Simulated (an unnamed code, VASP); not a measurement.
**Two plane-wave programs on YMg2AuC6N6**

File INCAR:

```
SYSTEM = YMg2AuC6N6
PREC = Accurate
ENCUT = 600
EDIFF = 1E-6
ISMEAR = 0
SIGMA = 0.1
LREAL = .FALSE.
LASPH = .TRUE.
NELM = 200
ALGO = Normal
ISIF = 2
LWAVE = .FALSE.
LCHARG = .FALSE.
ISPIN = 2
MAGMOM = 0 0.17 0.17 0 0 0 0 0 0 0.74 0 0 0 0 0 0
LORBIT = 11
LMAXMIX = 4
GGA = PE
NBANDS = 58
GGA_COMPAT = .FALSE.
KPAR = 4
```

File KPOINTS:

```
regular mesh
0
G
  6 6 6
  0 0 0
```

The input POSCAR:

```
YMg2AuC6N6
1.0
    0.0000000000      5.8191501366      5.8191501366
    5.8191501366      0.0000000000      5.8191501366
    5.8191501366      5.8191501366      0.0000000000
Y Mg C Au N
1 2 6 1 6
Direct
    0.5000000000      0.5000000000      0.5000000000
    0.2500000000      0.2500000000      0.2500000000
    0.7500000000      0.7500000000      0.7500000000
    0.8042554209      0.1957445791      0.1957445791
    0.1957445791      0.8042554209      0.1957445791
    0.1957445791      0.1957445791      0.8042554209
    0.1957445791      0.8042554209      0.8042554209
    0.8042554209      0.1957445791      0.8042554209
    0.8042554209      0.8042554209      0.1957445791
    0.0000000000      0.0000000000      0.0000000000
    0.7037010092      0.2962989908      0.2962989908
    0.2962989908      0.7037010092      0.2962989908
    0.2962989908      0.2962989908      0.7037010092
    0.2962989908      0.7037010092      0.7037010092
    0.7037010092      0.2962989908      0.7037010092
    0.7037010092      0.7037010092      0.2962989908
```

Input for the unnamed code:

```yaml
crystal:
  lattice:
    - [0.0, 5.8191501366, 5.8191501366]
    - [5.8191501366, 0.0, 5.8191501366]
    - [5.8191501366, 5.8191501366, 0.0]
  atoms:
    - { symbol: "Y", position: [0.5, 0.5, 0.5] }
    - { symbol: Mg, position: [0.25, 0.25, 0.25], spin: 0.17 }
    - { symbol: Mg, position: [0.75, 0.75, 0.75], spin: 0.17 }
    - { symbol: C, position: [0.8042554209, 0.1957445791, 0.1957445791] }
    - { symbol: C, position: [0.1957445791, 0.8042554209, 0.1957445791] }
    - { symbol: C, position: [0.1957445791, 0.1957445791, 0.8042554209] }
    - { symbol: C, position: [0.1957445791, 0.8042554209, 0.8042554209] }
    - { symbol: C, position: [0.8042554209, 0.1957445791, 0.8042554209] }
    - { symbol: C, position: [0.8042554209, 0.8042554209, 0.1957445791] }
    - { symbol: Au, position: [0.0, 0.0, 0.0], spin: 0.74 }
    - { symbol: "N", position: [0.7037010092, 0.2962989908, 0.2962989908] }
    - { symbol: "N", position: [0.2962989908, 0.7037010092, 0.2962989908] }
    - { symbol: "N", position: [0.2962989908, 0.2962989908, 0.7037010092] }
    - { symbol: "N", position: [0.2962989908, 0.7037010092, 0.7037010092] }
    - { symbol: "N", position: [0.7037010092, 0.2962989908, 0.7037010092] }
    - { symbol: "N", position: [0.7037010092, 0.7037010092, 0.2962989908] }
basis:
  ecutwfc: 420
kpoints:
  mp_grid: { grid: [6, 6, 6] }
  band_path:
    path:
      - [[0.0, 0.0, 0.0], [0.5, 0.0, 0.5], [0.625, 0.25, 0.625]]
      - [[0.375, 0.375, 0.75], [0.0, 0.0, 0.0], [0.5, 0.5, 0.5], [0.5, 0.25, 0.75], [0.5, 0.0, 0.5]]
    npoints: 10
hamiltonian:
  xc: pbe
scf:
  occupations: { method: gaussian, width: 0.1 }
  n_extra_bands: 40
output:
  forces: true
  stress: true
  eigenvalues: true
  populations: true
  dos: { projected: true, de: 0.02, nscf_kmesh: { grid: [8, 8, 8] } }
  bader: false
  write_density: true
  write_potential: true
  elf: true
  volumetric_format: npy
magnetization:
  spin_polarized: true
checkpoint:
  read: start.run
  write: ck
  compress: false
  write_wavefunctions: false
  write_every: 100000
```

Alike in both runs: task single point; functional PBE; k mesh 6 × 6 × 6; occupations gaussian, width 0.1 eV; collinear spin.

```csv
,VASP,unnamed code
version,VASP 6.6.1,unnamed code
potentials or method,"VASP PAW PBE potentials, release 64 (Y_sv, Mg, C, Au, N)","scalar-relativistic, plane waves, PAW"
plane-wave cutoff (eV),600,420
valence electrons in the cell,80,104
```

The unnamed code gave:

- gap on the k mesh at the Fermi level (eV): none
- pressure (GPa): 0.0
- rms of the force components (eV/Å): 0.002
- net moment per atom (μB): 0.12
- size of the moment on the site where the two differ most (μB): 0.15

What did VASP give for the same quantities?

gap on the k mesh at the Fermi level (eV): none; pressure (GPa): 0.2; rms of the force components (eV/Å): 0.191; net moment per atom (μB): 0.12; size of the moment on the site where the two differ most (μB): 0.04.

Site moments also hang on the region over which each program counts them. Atom by atom the forces differ by 0.193 eV/Å (rms over components). A gap of «none» marks a metal or a gap that the smearing closes. One of these differences is far larger than is usual between the two programs; its cause wasn't traced. VASP's potentials hold 80 valence electrons a cell and the unnamed code's 104, so a difference there can come from the potentials and not from the codes. The unnamed code's warnings: stability check not made.

Spin-orbit coupling is off throughout. Noted on VASP's run: the standard files for N, O and F lose accuracy on very short bonds.

Time and hardware:

|  | unnamed code | VASP |
| --- | --- | --- |
| wall time | 156 s | not given |
| run on | 1 thread | 4 cores (one MPI rank each) |
| processor | Intel Xeon 6975P-C (Granite Rapids) | Intel Xeon Platinum 8259CL (Skylake/Cascade Lake) |
| launch command | `dft run input.yaml --threads 1 --pin off --max-ram 2560MiB --backend cpu --events-out ev --progress --plain --runs-dir out` | `mpirun -np 4 vasp_std > vasp.out` |

Each time is that of a single run on a host shared with other jobs, which can slow it. A run may also have computed things that aren't shown. The unnamed code was a development build.
